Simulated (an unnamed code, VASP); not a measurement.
One calculation of GaSb, two programs

```
Ga Sb
1.0
     0.00000    3.05900    3.05900
     3.05900    0.00000    3.05900
     3.05900    3.05900    0.00000
Ga Sb
1 1
Direct
  0.01430 0.01430 0.98570
  0.75000 0.75000 0.75000
```

Change from the starting cell: all Ga atoms moved +0.087 Å, as atom 1 along Cartesian [0 0 1].

Alike in both runs: task single point; functional PBE; k mesh 14 × 14 × 14; occupations gaussian, width 0.15 eV; no spin polarisation.

```csv
,VASP,unnamed code
version,VASP 6.6.1,unnamed code
potentials or method,"VASP PAW PBE potentials, release 64 (Ga_d, Sb)","scalar-relativistic, plane waves, PAW"
plane-wave cutoff (eV),500,420
valence electrons in the cell,18,28
```

The unnamed code gave:

```
gap on the k mesh at the Fermi level (eV)                     : 0.09
least direct gap on the mesh (eV)                             : 0.19
pressure (GPa)                                                : 2.5
traceless stress, the component that is largest in VASP (GPa) : -1.87
rms of the force components (eV/Å)                            : 0.406
```

Question: What did VASP give for the same quantities?

Answer: gap on the k mesh at the Fermi level (eV): 0.09; least direct gap on the mesh (eV): 0.19; pressure (GPa): 2.6; traceless stress, the component that is largest in VASP (GPa): -1.89; rms of the force components (eV/Å): 0.410.

Atom by atom the forces differ by 0.004 eV/Å (rms over components). The functional is the same, so the differences come from potentials, cutoffs and numerics. VASP's potentials hold 18 valence electrons a cell and the unnamed code's 28, so a difference there can come from the potentials and not from the codes.

Neither program's run includes spin-orbit coupling.

How long it took:

|  | VASP | unnamed code |
| --- | --- | --- |
| wall time | not given | 11 s |
| run on | 1 core | 1 thread |
| processor | virtual AMD Turin | AMD EPYC 9R45 (Zen 5) |
| launch command | `mpirun -np 1 vasp_std > vasp.out` | `dft run input.yaml --threads 1 --pin off --max-ram 2560MiB --backend cpu --events-out ev --progress --plain --runs-dir out` |

Each time is that of a single run on a shared host, so it is rough. A run may also have computed things that aren't shown. The unnamed code was a development build.
